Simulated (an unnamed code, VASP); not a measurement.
FeCo in VASP and in the unnamed code

```
Fe Co
1.0
     2.80002    0.00000    0.00000
     0.00000    2.80002    0.00000
     0.00000    0.00000    2.80002
Fe Co
1 1
Cartesian
  1.4000 1.4000 1.4000
  0.0000 0.0000 0.0000
```

Alike in both runs: task single point; functional PBEsol; k mesh 18 × 18 × 18; occupations gaussian, width 0.15 eV; no spin polarisation.

|  | VASP | unnamed code |
| --- | --- | --- |
| version | VASP 6.6.1 | unnamed code |
| potentials or method | VASP PAW PBE potentials, release 64 (Fe, Co) | scalar-relativistic, plane waves, PAW |
| plane-wave cutoff (eV) | 600 | 520 |
| valence electrons in the cell | 17 | 33 |

|  | VASP | unnamed code | unnamed code less VASP |
| --- | --- | --- | --- |
| gap on the k mesh at the Fermi level (eV) | none | none | - |
| pressure (GPa) | -19.8 | -19.4 | +0.37 |

VASP's potentials were made for PBE, not for PBEsol, and the unnamed code warns of the same on its side. A gap of «none» marks a metal or a gap that the smearing closes. With one functional, cell and mesh, what is left measures potentials, basis and numerics. VASP's potentials hold 17 valence electrons a cell and the unnamed code's 33, so a difference there can come from the potentials and not from the codes.

Cost of the runs:

- unnamed code: 7.1 s of wall time on 2 threads of an Arm Neoverse N1, started by `dft run input.yaml --threads 2 --pin off --max-ram 4096MiB --backend cpu --events-out ev --progress --plain --runs-dir out`.

Each run was timed once on a shared host, so it is rough. A time includes anything else that the run computed. The unnamed code was a development build.
